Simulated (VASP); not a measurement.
Wanted: the native input for a VASP 6.6.1 run.

| Property | Result |
| --- | --- |
| Task | relaxation of cell and atoms |
| Functional | PBE |
| Potentials or basis | VASP PAW PBE potentials, release 64 (V_sv, Sb, S) |
| Cutoff | 600 eV |
| k mesh | 4 × 4 × 4 |
| Occupations | gaussian, width 0.1 eV |
| Spin | collinear spin, ferromagnetic start |
| Starting moments | [2.0, 0.0, 0.0, 0.0, 0.0, 0.0] μB |
| Dipole correction | no |
| Further INCAR settings | ALGO = Normal; EDIFF = 1e-06; IBRION = 2; EDIFFG = -0.04; NSW = 90; ISIF = 3 |

The structure of VSbS4 lies in POSCAR:

```
VSbS4
1.0
    0.0000000000      3.9614882600      3.9614882600
    3.9614882600      0.0000000000      3.9614882600
    3.9614882600      3.9614882600      0.0000000000
V Sb S
1 1 4
Direct
    0.7500000000      0.7500000000      0.7500000000
    0.0000000000      0.0000000000      0.0000000000
    0.3748045600      0.3748045600      0.8755863300
    0.8755863300      0.3748045600      0.3748045600
    0.3748045600      0.3748045600      0.3748045600
    0.3748045600      0.8755863300      0.3748045600
```

The cell was generated, and may not be a known phase.

These files were run (other wordings do the same):

INCAR

```
  PREC = Accurate
  ENCUT = 600
  EDIFF = 1E-6
  ISMEAR = 0
  SIGMA = 0.1
  LREAL = F
  LASPH = T
  NELM = 150
  ALGO = Normal
  ISIF = 3
  LWAVE = F
  LCHARG = F
  ISPIN = 2
  MAGMOM = 2 0 0 0 0 0
  LORBIT = 11
  LMAXMIX = 4
  GGA = PE
  IBRION = 2
  NSW = 90
  EDIFFG = -0.04
```

KPOINTS

```
regular mesh
0
Gamma
  4 4 4
```

Potentials or basis: VASP PAW PBE potentials, release 64 (V_sv, Sb, S).

Command:

```console
$ cat potpaw_PBE.64/V_sv/POTCAR potpaw_PBE.64/Sb/POTCAR potpaw_PBE.64/S/POTCAR > POTCAR
$ mpirun -np 1 vasp_std > vasp.out
```

It gave:

* Relaxed volume: 17.62 Å³/atom
* Relaxed cell: a = 5.308 Å, b = 5.308 Å, c = 5.308 Å, α = 60.00°, β = 60.00°, γ = 60.00°
* Space group after relaxing (to 0.1 Å): F-43m (No. 216)
* Energy gained by relaxing: 100.0 meV/atom
* Ionic steps: 6
* Pressure after relaxing: -0.2 GPa
* Band gap on the k mesh: zero (filled and empty bands overlap)
* Net moment: 0.00 μB per cell
* Valence electrons inside the program's atomic spheres: V 11.13; Sb 2.29; S 3.53

Caveat: the moments typed at the start vanished in this run; spin-orbit coupling is left out, which moves the levels of the heavy elements.

It took 4.4 min on 1 thread of AMD EPYC 9R45 96-Core Processor (Zen 5) (shared host), peak memory 0.42 GiB.
